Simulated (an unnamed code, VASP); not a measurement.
MgSiN in VASP and in the unnamed code

```
Mg Si N
1.0
     3.38782    0.00000    0.00000
    -1.69391    2.93394    0.00000
     0.00000    0.00000    3.45959
Mg Si N
1 1 1
Direct
  0.00000 0.00000 0.00000
  0.33333 0.66667 0.00000
  0.66667 0.33333 0.50000
```

Change from the starting cell: species swapped into the ErHSe type (P-6m2, No. 187).

Alike in both runs: task relaxation of cell and atoms; functional PBE; k mesh 6 × 6 × 6; occupations gaussian, width 0.1 eV; no spin polarisation.

|  | VASP | unnamed code |
| --- | --- | --- |
| version | VASP 6.6.1 | unnamed code |
| potentials or method | VASP PAW PBE potentials, release 64 (Mg_sv, Si, N), cutoff 750 eV | scalar-relativistic, plane waves, PAW |
| valence electrons in the cell | 19 | 19 |

```tsv
	VASP	unnamed code	unnamed code less VASP
gap on the k mesh at the Fermi level, each at its own relaxed structure (eV)	none	none	-
relaxed volume (Å³/atom)	14.46	14.77	+0.308
relaxed cell length with the largest relative difference (Å)	4.272	4.311	+0.0394
```

A gap of «none» marks a metal or a gap that the smearing closes.

Noted on VASP's run: the volume moved by over 15 %.

How long it took:

- unnamed code: 41 s of wall time on 1 thread of an Intel Xeon Platinum 8259CL (Skylake/Cascade Lake), started by `dft run input.yaml --threads 1 --pin off --max-ram 2560MiB --backend cpu --events-out ev --progress --plain --runs-dir out`.

Each time is that of a single run on a shared host, so it is rough. The unnamed code's time covers its whole relaxation, of 13 steps. The unnamed code was a development build. These times show the scale of the cost.
